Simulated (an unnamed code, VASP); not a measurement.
# Two plane-wave programs on Mo

```
Mo
1.0
    -1.58023    1.58023   -1.58023
    -1.58023   -1.58023    1.58023
     0.00000    6.60378    6.60378
Mo
4
Direct
  0.00000 0.00000 0.83752
  0.50000 0.50000 0.11965
  0.00000 0.00000 0.35894
  0.50000 0.50000 0.59823
```

Alike in both runs: task single point; functional PBE; k mesh 17 × 17 × 5; occupations gaussian, width 0.15 eV; no spin polarisation.

```csv
,VASP,unnamed code
version,VASP 6.6.1,unnamed code
potentials or method,"VASP PAW PBE potentials, release 64 (Mo_sv)","scalar-relativistic, plane waves, PAW"
plane-wave cutoff (eV),520,420
valence electrons in the cell,56,56
```

|  | VASP | unnamed code | unnamed code less VASP |
| --- | --- | --- | --- |
| gap on the k mesh at the Fermi level (eV) | none | none | - |
| pressure (GPa) | -7.0 | -7.4 | -0.43 |
| traceless stress, the component that is largest in VASP (GPa) | -2.90 | -2.89 | +0.013 |
| rms of the force components (eV/Å) | 0.545 | 0.540 | -0.0048 |

Atom by atom the forces differ by 0.005 eV/Å (rms over components). A gap of «none» marks a metal or a gap that the smearing closes.

Run times:

- unnamed code: 33 s of wall time on 2 threads of an Arm Neoverse N1, started by `dft run input.yaml --threads 2 --pin off --max-ram 4096MiB --backend cpu --events-out ev --progress --plain --runs-dir out`.

Each time is that of a single run on a shared host, so it is rough. A run may also have computed things that aren't shown. The unnamed code was a development build.
